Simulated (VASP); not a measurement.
The system is S.

```
S
1.0
     7.45514    0.00000    0.00000
    -3.72757    6.45634    0.00000
     0.00000    0.00000    4.37872
S
9
Direct
  0.11504 0.11504 0.50000
  0.45527 0.68515 0.73867
  0.68515 0.45527 0.26133
  0.88496 0.00000 0.16667
  0.22988 0.54473 0.07200
  0.31485 0.77012 0.40533
  0.54473 0.22988 0.92800
  0.77012 0.31485 0.59467
  0.00000 0.88496 0.83333
```

Base run:

- Program: VASP 6.6.1
- Functional: PBEsol
- Potentials or basis: VASP PAW PBE potentials, release 64 (S)
- Cutoff: 520 eV
- k mesh: 6 × 6 × 6
- Occupations: gaussian, width 0.02 eV
- Spin: no spin polarisation

Its results: band gap on the k mesh 1.81 eV (least direct gap 1.92 eV); pressure -0.8 GPa; largest force 0.223 eV/Å.

Task: The run is repeated on the same cell with these changes: functional from PBEsol to r2SCAN; further incar settings from ALGO = Normal; EDIFF = 1e-07; NBANDS = 37 to ALGO = Normal; EDIFF = 1e-06; NBANDS = 37. What comes out?

Result: Band gap on the k mesh 2.14 eV (least direct gap 2.27 eV); pressure -0.3 GPa; largest force 0.384 eV/Å.

Caveats: the PAW data sets were made with another functional, which shifts forces and pressure a little.

A k mesh can miss the band edges.

Wall-clock times with 9 atoms in the input: PBEsol single point, 1.9 min; r2SCAN single point, 7.5 min. They ran on one MPI rank of Intel Xeon 6975P-C (Granite Rapids). Launch command: `mpirun -np 1 vasp_std > vasp.out`. Each time covers all that its run computed. The hosts were shared with other jobs, which can slow a run.
